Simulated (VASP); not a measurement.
# Ni (Fd-3m) in VASP: single point with LDA

Aim: the single point of Ni with LDA.

Everything below comes from runs of VASP 6.6.1. Logs are shortened: lines on timing, memory, paths and dates and some standing lists are left out, and cuts for length are marked.

## Step 1: The cell of the first run

Symmetry: Fd-3m, No. 227, cubic system. Conventional cell: a = 4.942 Å, b = 4.942 Å, c = 4.942 Å, α = 90.00°, β = 90.00°, γ = 90.00°. Ni (site symmetry -43m) has 4 Ni at 2.14 Å within 2.8 Å.

## Step 2: Single point, LDA

The input, INCAR:

```
  PREC = Accurate
  ENCUT = 520
  EDIFF = 1E-6
  ISMEAR = -1
  SIGMA = 0.13605693000000002
  LREAL = F
  LASPH = T
  NELM = 60
  ALGO = Normal
  ISIF = 2
  LWAVE = F
  LCHARG = F
  GGA = CA
  NBANDS = 17
```

The input, KPOINTS:

```
regular mesh
0
Gamma
  9 9 9
```

The input, POSCAR:

```
Ni
1.0
    0.0000000000      2.4708071035      2.4708071035
    2.4708071035      0.0000000000      2.4708071035
    2.4708071035      2.4708071035      0.0000000000
Ni
2
Direct
    0.0000000000      0.0000000000      0.0000000000
    0.2500000000      0.2500000000      0.2500000000
```

Potentials or basis: VASP PAW LDA potentials, release 64 (Ni).

Command:

```
cat potpaw_LDA.64/Ni/POTCAR > POTCAR
mpirun -np 1 vasp_std > vasp.out
```

OUTCAR:

```text
PREC = Accurate
   ENCUT = 520
   EDIFF = 1E-6
   ISMEAR = -1
   LREAL = F
   LASPH = T
   NELM = 60
   ISIF = 2
   GGA = CA

 ion  position               nearest neighbor table
   1  0.000  0.000  0.000-   2 2.14   2 2.14   2 2.14   2 2.14
   2  0.250  0.250  0.250-   1 2.14   1 2.14   1 2.14   1 2.14

  LATTYP: Found a face centered cubic cell.
 ALAT       =     4.9416142070

  Lattice vectors:

 A1 = (   0.0000000000,   2.4708071035,   2.4708071035)
 A2 = (   2.4708071035,   0.0000000000,   2.4708071035)
 A3 = (   2.4708071035,   2.4708071035,   0.0000000000)

Analysis of symmetry for initial positions (statically):
=====================================================================
 Subroutine PRICEL returns:
 Original cell was already a primitive cell.

 Routine SETGRP: Setting up the symmetry group for a
 face centered cubic supercell.

 Subroutine GETGRP returns: Found 48 space group operations
 (whereof 24 operations were pure point group operations)
 out of a pool of 48 trial point group operations.

The static configuration has the point symmetry T_d .
 The point group associated with its full space group is O_h .

Analysis of symmetry for dynamics (positions and initial velocities):
=====================================================================
 Subroutine PRICEL returns:
 Original cell was already a primitive cell.

 Routine SETGRP: Setting up the symmetry group for a
 face centered cubic supercell.

 Subroutine GETGRP returns: Found 48 space group operations
 (whereof 24 operations were pure point group operations)
 out of a pool of 48 trial point group operations.

The dynamic configuration has the point symmetry T_d .
 The point group associated with its full space group is O_h .

 Subroutine INISYM returns: Found 48 space group operations
 (whereof 24 operations are pure point group operations),
 and found     1 'primitive' translations

----------------------------------------------------------------------------------------

                                     Primitive cell

  volume of cell :      30.1680

  direct lattice vectors                    reciprocal lattice vectors
[... 75 lines left out ...]
   NGX,Y,Z   is equivalent  to a cutoff of  13.32, 13.32, 13.32 a.u.
   NGXF,Y,Z  is equivalent  to a cutoff of  26.64, 26.64, 26.64 a.u.
 SYSTEM =  unknown system
   PREC   = accura    normal or accurate (medium, high low for compatibility)
   ISTART =      0    job   : 0-new  1-cont  2-samecut
   ICHARG =      2    charge: 1-file 2-atom 10-const
   ISPIN  =      1    spin polarized calculation?
   LNONCOLLINEAR =      F non collinear calculations
   LSORBIT =      F    spin-orbit coupling
   LASPH  =      T    aspherical Exc in radial PAW
   ENCUT  =  520.0 eV  38.22 Ry    6.18 a.u.   6.50  6.50  6.50*2*pi/ulx,y,z
   NELM   =     60;   NELMIN=  2; NELMDL= -5     # of ELM steps
   EDIFF  = 0.1E-05   stopping-criterion for ELM
   LREAL  =      F    real-space projection
   EDIFFG = 0.1E-04   stopping-criterion for IOM
   NSW    =      0    number of steps for IOM
   IBRION =     -1    ionic relax: 0-MD 1-quasi-New 2-CG
   NFREE  =      0    steps in history (QN), initial steepest desc. (CG)
   ISIF   =      2    stress and relaxation
   ISYM   =      2    0-nonsym 1-usesym 2-fastsym
   POTIM  = 0.5000    time-step for ionic-motion
   TEBEG  =    0.0;   TEEND  =   0.0 temperature during run
   PSTRESS=    0.0 pullay stress
   NELECT =      20.0000    total number of electrons
   NUPDOWN=      -1.0000    fix difference up-down
   EMIN   =  10.00;   EMAX   =-10.00  energy-range for DOS
   EFERMI =   0.00;   METHOD = LEGACY
   ISMEAR =    -1;   SIGMA  =   0.14  broadening in eV -4-tet -1-fermi 0-gaus
   EFERMI_NEDOS =   21; number of points for ismear=-14 and -15
   IALGO  =     38    algorithm
   IMIX   =      4    mixing-type and parameters
     AMIX     =   0.40;   BMIX     =  1.00
     AMIX_MAG =   1.60;   BMIX_MAG =  1.00
  volume/ion in A,a.u.               =      15.08       101.79
  Fermi-wavevector in a.u.,A,eV,Ry     =   1.427478  2.697542 27.724490  2.037692
  Thomas-Fermi vector in A             =   2.547643
   LORBIT       =      0    0 simple, 1 ext, 2 COOP (PROOUT), +10 PAW based schemes
   GGA     = CA    functional components
   LHFCALC =     F    Hartree Fock is set to
   AEXX    =    0.0000 exact exchange contribution
   IVDW    =     0    specifies the selected vdW correction
   LEPSILON=     F    determine dielectric tensor
   LRPA    =     F    only Hartree local field effects (RPA)
 non-spin polarized calculation
  energy-cutoff  :      520.00
  volume of cell :       30.17
 maximum number of plane-waves:       869
 NGX is ok and might be reduce to    28
   NGX = 13   NGY = 13   NGZ = 13

 number of electron      20.0000020 magnetization

 Free energy of the ion-electron system (eV)
  ---------------------------------------------------
  ext. energy  EPLUGINS =         0.00000000
  ---------------------------------------------------
  free energy    TOTEN  =       -10.46340328 eV

  energy without entropy =      -10.15123288  energy(sigma->0) =      -10.30731808

 E-fermi :   5.1587     XC(G=0): -11.4834

 val. band max:        5.1560793893   @ k =   0.2222   0.1111   0.0000
 cond. band min:       5.1586852121   @ k =  -0.4444   0.3333   0.0000
 fundamental gap:      0.0026058228
 Fermi energy:         5.1586669695

 k-point     1 :       0.0000    0.0000    0.0000
  band No.  band energies     occupation
      1      -1.7146      2.00000
      2       2.2066      2.00000
      3       2.2066      2.00000
      4       2.2840      2.00000
      5       2.2840      2.00000
      6       2.2840      2.00000
[... 457 lines left out ...]
      4       2.3507      2.00000
      5       2.5527      2.00000
      6       3.1632      2.00000
[... 9 lines left out ...]
     16      15.3212      0.00000
     17      28.8900      0.00000

 [... further k-points ...]
[... 5 lines left out ...]
  --------------------------------------------------------------------------------------
  -------------------------------------------------------------------------------------
  Total       -0.0611996     -0.0611996     -0.0611996      0.0000000      0.0000000     -0.0000000
  in kB       -3.2502188     -3.2502188     -3.2502188      0.0000000      0.0000000     -0.0000000
  external PRESSURE =      -3.2502188 kB  Pullay stress =       0.0000000 kB

 VOLUME and BASIS-vectors are now :
 -----------------------------------------------------------------------------
  energy-cutoff  :      520.00
  volume of cell :       30.17
      direct lattice vectors                 reciprocal lattice vectors
     0.000000000  2.470807103  2.470807103    -0.202363025  0.202363025  0.202363025
     2.470807103  0.000000000  2.470807103     0.202363025 -0.202363025  0.202363025
     2.470807103  2.470807103  0.000000000     0.202363025  0.202363025 -0.202363025

 POSITION                                       TOTAL-FORCE (eV/Angst)
 -----------------------------------------------------------------------------------
      0.00000      0.00000      0.00000        -0.000000     -0.000000     -0.000000
      1.23540      1.23540      1.23540         0.000000      0.000000      0.000000
 -----------------------------------------------------------------------------------
    total drift:                                0.000000      0.000000      0.000000

  FREE ENERGIE OF THE ION-ELECTRON SYSTEM (eV)
  ---------------------------------------------------
  free  energy   TOTEN  =       -10.4634032795 eV

  energy  without entropy=      -10.1512328842  energy(sigma->0) =      -10.30731808
```

It took 11 s on 1 thread of Intel Xeon Platinum 8488C (Sapphire Rapids), shared host; peak memory 0.14 GiB.

Results:

| Item | Value |
| --- | --- |
| Free energy | -10.4634 eV |
| Pressure | -0.3 GPa |
| Band gap on the k mesh | zero (band 10 reaches 5.22 eV, above the bottom of band 11 at 4.91 eV) |

Levels at points of the mesh, in eV from the Fermi level:
```
           k point  band 8  band 9  band 10  band 11  band 12  band 13
(0.00, 0.00, 0.00)   -1.24   -1.24    -0.09    -0.09    12.71    12.71
```

Caveat: the run has no spin polarisation. Spin polarisation is off, so any magnetic state and its effect on volume and gap are missing.
